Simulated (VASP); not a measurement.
Input of a VASP 6.6.1 run:

INCAR

```
SYSTEM = CrSiB3
PREC = Accurate ; ENCUT = 520
EDIFF = 1E-7 ; ISMEAR = 0
SIGMA = 0.1 ; LREAL = .FALSE.
LASPH = .TRUE. ; NELM = 100
ALGO = Normal ; ISIF = 2
LWAVE = .FALSE. ; LCHARG = .FALSE.
GGA = PE ; NBANDS = 20
```

Contents of KPOINTS:

```
regular mesh
0
G
  12 12 10
  0 0 0
```

File POSCAR:

```
CrSiB3
1.0
    3.9063263276      0.0000000000      0.0000000000
   -1.9531631638      3.3829778352      0.0000000000
    0.0000000000      0.0000000000      3.9855921718
Cr Si B
1 1 3
Direct
    0.3333333333      0.6666666667      0.0000000000
    0.6666666667      0.3333333333      0.0000000000
    0.3333333333      0.6666666667      0.5000000000
    0.0000000000      0.0000000000      0.0000000000
    0.0000000000      0.0000000000      0.5000000000
```

Potentials or basis: VASP PAW PBE potentials, release 64 (Cr_pv, Si, B).

The run is started by

```bash
$ cat potpaw_PBE.64/Cr_pv/POTCAR potpaw_PBE.64/Si/POTCAR potpaw_PBE.64/B/POTCAR > POTCAR
$ mpirun -np 1 vasp_std > vasp.out
```

Task: What does it give for the band gap on the k mesh?

Result: Zero (an odd number of electrons rules out a gap without spin polarisation).

Task: What does it give for the pressure?

Result: -0.1 GPa.

Stress tensor (GPa, compression positive):
```
-0.07  0.00  0.00
 0.00 -0.07  0.00
 0.00  0.00 -0.17
```

Caveat: the run has no spin polarisation. Spin polarisation is off, so any magnetic state and its effect on volume and gap are missing.

Cost: the PBE single point behind this (5 atoms in its input) needed 55 s of wall time on one MPI rank of Intel Xeon 6975P-C (Granite Rapids). The host was shared with other jobs, which can slow a run.
